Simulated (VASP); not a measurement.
## Al16N17 (a cell with a defect): single point with PBE

System: Al16N17 (a cell with a defect).

```
Al N
1.0
     6.25951    0.00000    0.00000
    -3.12976    5.42090    0.00000
     0.00000    0.00000   10.03481
Al N
16 17
Direct
  0.33386 0.17854 0.24147
  0.16183 0.33552 0.49597
  0.33226 0.17533 0.74712
  0.16825 0.34549 0.99885
  0.35355 0.67209 0.25728
  0.16600 0.84280 0.49813
  0.32979 0.67090 0.74434
  0.16819 0.84720 0.99606
  0.83369 0.17821 0.24199
  0.66288 0.33553 0.49597
  0.83105 0.17293 0.74998
  0.66642 0.34549 0.99886
  0.80771 0.67209 0.25728
  0.66740 0.84561 0.50069
  0.83029 0.67090 0.74435
  0.66349 0.83779 0.99903
  0.33091 0.17264 0.43803
  0.17253 0.36021 0.19264
  0.33671 0.18424 0.93671
  0.16073 0.33547 0.68705
  0.33289 0.67309 0.44837
  0.31270 0.89122 0.17040
  0.32998 0.67056 0.93073
  0.16559 0.84200 0.68887
  0.83145 0.17372 0.43790
  0.67686 0.36021 0.19265
  0.83211 0.17503 0.94486
  0.66393 0.33548 0.68705
  0.82940 0.67310 0.44837
  0.66965 0.85012 0.18967
  0.82977 0.67056 0.93073
  0.66540 0.84162 0.69054
  0.06768 0.89122 0.17039
```

```json
{"Program": "VASP 6.6.1", "Task": "single point", "Functional": "PBE", "Potentials or basis": "VASP PAW PBE potentials, release 64 (Al, N)", "Cutoff": "520 eV", "k mesh": "1 × 1 × 1", "Occupations": "fermi-dirac, width 0.01 eV", "Spin": "no spin polarisation", "Dipole correction": "no", "Charge": "-1", "Further INCAR settings": "LREAL = Auto; ALGO = Normal; EDIFF = 1e-06; NBANDS = 88; NELECT = 134.0"}
```

The largest force is 0.074 eV/Å.

Forces on the atoms (eV/Å):
```
Al   0.000  0.001  0.007
Al  -0.004  0.001 -0.001
Al   0.000  0.004 -0.002
Al   0.001 -0.006  0.001
Al  -0.002  0.014 -0.001
Al   0.001  0.001 -0.003
Al  -0.001  0.004 -0.004
Al   0.001  0.002 -0.009
Al   0.003 -0.009  0.000
Al   0.000  0.000  0.000
Al   0.000  0.005  0.001
Al   0.002 -0.007  0.001
Al  -0.003  0.011 -0.001
Al  -0.001 -0.003 -0.003
Al  -0.002  0.003 -0.004
Al  -0.002  0.002  0.007
N    0.000  0.001 -0.005
N    0.001 -0.004  0.002
N    0.001 -0.004  0.002
N    0.002  0.002 -0.001
N    0.002 -0.003 -0.007
N    0.073 -0.004  0.006
N   -0.002  0.001  0.005
N    0.000 -0.003 -0.001
N    0.000  0.001  0.001
N    0.000 -0.003  0.002
N    0.000  0.001  0.001
N   -0.001  0.001 -0.001
N   -0.002 -0.004 -0.007
N    0.000  0.001 -0.001
N    0.003  0.000  0.005
N    0.000 -0.003  0.000
N   -0.072 -0.003  0.007
```

Levels at points of the mesh, in eV from the Fermi level:
| k point | band 65 | band 66 | band 67 | band 68 | band 69 | band 70 |
| --- | --- | --- | --- | --- | --- | --- |
| (0.00, 0.00, 0.00) | -1.39 | -0.56 | -0.28 | 2.46 | 3.27 | 3.39 |

It took 100 s on 1 thread of Intel Xeon 8481C (shared host), peak memory 0.4 GiB.

Caveat: the k points lie up to 1.16 Å⁻¹ apart, too coarse for converged energies, forces and pressures; the cell carries a net charge on a neutralising background, which shifts energy and pressure; the cell is charged against a uniform background, so pressure and absolute levels hang on convention.
